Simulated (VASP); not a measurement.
Runs of VASP 6.6.1 on SnTe. The structure is that of space group Fm-3m (No. 225), or close to it. The cells are those of the table. 

```tsv
task	spin	cell	smearing	gap on the mesh (eV)	pressure (GPa)	moment (μB)
single point	non-collinear, zero start, SOC	a = 4.342 Å, angles 60.0, 60.0, 90.0°, 2 atoms	fermi-dirac 0.01 eV	-	4.0	0.00
single point	non-collinear, zero start, SOC	a = 4.447 Å, angles 60.0, 60.0, 90.0°, 2 atoms	fermi-dirac 0.01 eV	-	0.0	0.00
single point	off	a = 4.389 Å, angles 60.0, 60.0, 90.0°, 2 atoms	gaussian 0.01 eV	0.28	2.0	-
single point	off	a = 4.228 Å, angles 60.0, 60.0, 90.0°, 2 atoms	gaussian 0.01 eV	0.17	10.0	-
single point	non-collinear, zero start, SOC	a = 4.389 Å, angles 60.0, 60.0, 90.0°, 2 atoms	fermi-dirac 0.01 eV	-	2.1	0.00
single point	off	a = 4.342 Å, angles 60.0, 60.0, 90.0°, 2 atoms	gaussian 0.01 eV	0.32	4.0	-
relaxation of cell and atoms	off	relaxed to 4 GPa from a = 4.447 Å, angles 60.0, 60.0, 90.0°, 2 atoms	gaussian 0.01 eV	0.32	4.0	-
relaxation of cell and atoms	off	relaxed to 10 GPa from a = 4.447 Å, angles 60.0, 60.0, 90.0°, 2 atoms	gaussian 0.01 eV	0.17	10.0	-
single point	off	a = 4.157 Å, angles 60.0, 60.0, 90.0°, 2 atoms	gaussian 0.01 eV	(b)	(a)	-
```

Alike in all rows: level PBEsol; potentials or basis VASP PAW PBE potentials, release 64 (Sn_d, Te); k mesh 10 × 10 × 10; cutoff (eV) 500.

Q: Estimate the missing entries.

A: (a) 15.0; (b) 0.03.

Caveats: the PAW data sets were made with another functional, which shifts forces and pressure a little; semilocal functionals underestimate gaps, and a narrow one can read as zero (at least some runs); spin-orbit coupling is left out, which moves the levels of the heavy elements (at least some runs); the cell stands under pressure (at least some runs); the cell is relaxed towards a set pressure, so the run minimises the enthalpy, not the energy (at least some runs).

A k mesh can miss the band edges, and rows without SOC leave out spin-orbit coupling on Sn, Te.

Wall-clock times with 2 atoms in the input: PBEsol single point (4 runs), 27 to 50 s each; PBEsol single point with spin-orbit coupling (3 runs), 3.3 to 3.5 min each; PBEsol cell relaxation (2 runs), 4.2 to 5.6 min each. They ran on one MPI rank of various AMD EPYC and Intel Xeon processors. Launch command of the longest: `mpirun -np 1 vasp_std > vasp.out`. Each time covers all that its run computed. The hosts were shared with other jobs.
